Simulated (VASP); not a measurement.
Write the native input for VASP 6.6.1 that does the following.

```yaml
Task: single point
Functional: PBE
Potentials_or_basis: VASP PAW PBE potentials, release 64 (Zn, Se)
Cutoff: 500 eV
k_mesh: 6 × 6 × 6
Occupations: gaussian, width 0.1 eV
Spin: no spin polarisation
Dipole_correction: no
Further_INCAR_settings: ALGO = Normal; EDIFF = 1e-06; NBANDS = 16
```

The structure of ZnSe lies in POSCAR:

```
ZnSe
1.0
    0.0000000000      2.8250000000      2.8250000000
    2.8250000000      0.0000000000      2.8250000000
    2.8250000000      2.8250000000      0.0000000000
Zn Se
1 1
Direct
    0.0000000000      0.0000000000      0.0000000000
    0.2500000000      0.2500000000      0.2500000000
```

The input as run:

INCAR

```
PREC = Accurate
ENCUT = 500
EDIFF = 1E-6
ISMEAR = 0
SIGMA = 0.1
LREAL = False
LASPH = True
NELM = 120
ALGO = Normal
ISIF = 2
LWAVE = False
LCHARG = False
GGA = PE
NBANDS = 16
GGA_COMPAT = False
```

KPOINTS

```
Automatic mesh
0
Gamma
  6 6 6
```

Potentials or basis: VASP PAW PBE potentials, release 64 (Zn, Se).

Run with:

```console
$ cat potpaw_PBE.64/Zn/POTCAR potpaw_PBE.64/Se/POTCAR > POTCAR
$ mpirun -np 1 vasp_std > vasp.out
```

It gave:

- Pressure: 3.0 GPa
- Band gap on the k mesh: 1.33 eV

Caveat: the cell stands under pressure.

It took 10 s on 1 thread of Intel Xeon 8481C, on a shared host, peak memory 0.17 GiB.
